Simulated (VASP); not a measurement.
Here is a VASP 6.6.1 calculation.

Contents of INCAR:

```
SYSTEM = Ni
PREC = Accurate
ENCUT = 600
EDIFF = 1E-7
ISMEAR = -1
SIGMA = 0.1
LREAL = .False.
LASPH = .True.
NELM = 60
ALGO = Normal
ISIF = 3
LWAVE = .False.
LCHARG = .False.
GGA = B5
ALDAX = 1.0
AGGAX = 1.0
AGGAC = 1.0
ALDAC = 0.0
IBRION = 2
NSW = 80
EDIFFG = -0.01
```

File KPOINTS:

```
Automatic mesh
0
Gamma
  14 14 14
  0 0 0
```

The input POSCAR:

```
Ni
1.0
    2.2775907947      0.0000000000      0.0000000000
    0.0000000000      2.2775907947      0.0000000000
    0.0000000000      0.0000000000      2.2775907947
Ni
1
Direct
    0.0000000000      0.0000000000      0.0000000000
```

Potentials or basis: VASP PAW PBE potentials, release 64 (Ni).

Command:

```bash
$ cat potpaw_PBE.64/Ni/POTCAR > POTCAR
$ mpirun -np 1 vasp_std > vasp.out
```

Question: Predict the band gap on the k mesh.

Answer: Zero (band 5 reaches 7.97 eV, above the bottom of band 6 at 6.75 eV).

Question: Predict the relaxed cell.

Answer: a = 2.367 Å, b = 2.367 Å, c = 2.367 Å, α = 90.00°, β = 90.00°, γ = 90.00°.

Question: Estimate the relaxed volume.

Answer: 13.27 Å³/atom.

Final structure:
```yaml
crystal:
  lattice:
    - [2.36735, 0.00000, 0.00000]
    - [0.00000, 2.36735, 0.00000]
    - [0.00000, 0.00000, 2.36735]
  atoms:
    - { symbol: Ni, position: [0.00000, 0.00000, 0.00000] }
```

Caveat: the PAW data sets were made with another functional, which shifts forces and pressure a little; the run has no spin polarisation. Spin polarisation is off, so any magnetic state and its effect on volume and gap are missing.

The BLYP cell relaxation behind this needed 34 s on one MPI rank of Intel Xeon 6975P-C. The host was shared with other jobs.
